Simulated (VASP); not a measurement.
Input of a VASP 6.6.1 run:

INCAR

```
ALGO = Normal
EDIFF = 1E-7
ENCUT = 520
GGA = PS
ISIF = 2
ISMEAR = 0
LASPH = True
LCHARG = False
LREAL = False
LWAVE = False
NBANDS = 26
NELM = 60
PREC = Accurate
SIGMA = 0.15
```

File KPOINTS:

```
k-points
0
Gamma
  10 10 10
```

Contents of POSCAR:

```
Si
1.0
   -3.1581766142      3.1581766142      3.3141905389
    3.1581766142     -3.1581766142      3.3141905389
    3.1581766142      3.1581766142     -3.3141905389
Si
8
Direct
    0.2047947401      0.2047947401      0.2047947401
    0.5000000000      0.0000000000      0.2952052599
    0.2952052599      0.5000000000      0.0000000000
    0.0000000000      0.2952052599      0.5000000000
    0.7952052599      0.7952052599      0.7952052599
    0.5000000000      0.0000000000      0.7047947401
    0.7047947401      0.5000000000      0.0000000000
    0.0000000000      0.7047947401      0.5000000000
```

Potentials or basis: VASP PAW PBE potentials, release 64 (Si).

The run is started by

```sh
$ cat potpaw_PBE.64/Si/POTCAR > POTCAR
$ mpirun -np 1 vasp_std > vasp.out
```

Predict the band gap on the k mesh.

zero (bands 16 and 17 overlap by 0.44 eV).

Predict the largest force.

0.627 eV/Å.

Predict the pressure.

10.5 GPa.

Forces in eV/Å, atoms in the order of the input:
```
Si   0.396 -0.140  0.466
Si  -0.396  0.140  0.466
Si   0.396  0.140 -0.466
Si  -0.396 -0.140 -0.466
Si  -0.396  0.140 -0.466
Si   0.396 -0.140 -0.466
Si  -0.396 -0.140  0.466
Si   0.396  0.140  0.466
```

Caveat: the stress differs along the axes, from 5 to 13 GPa; semilocal functionals underestimate gaps, and a narrow one can read as zero; the PAW data sets were made with another functional, which shifts forces and pressure a little.

Cost: the PBEsol single point behind this (8 atoms in its input) needed 17 min on one MPI rank of Intel Xeon 8259CL. The host was shared with other jobs, which can slow a run.
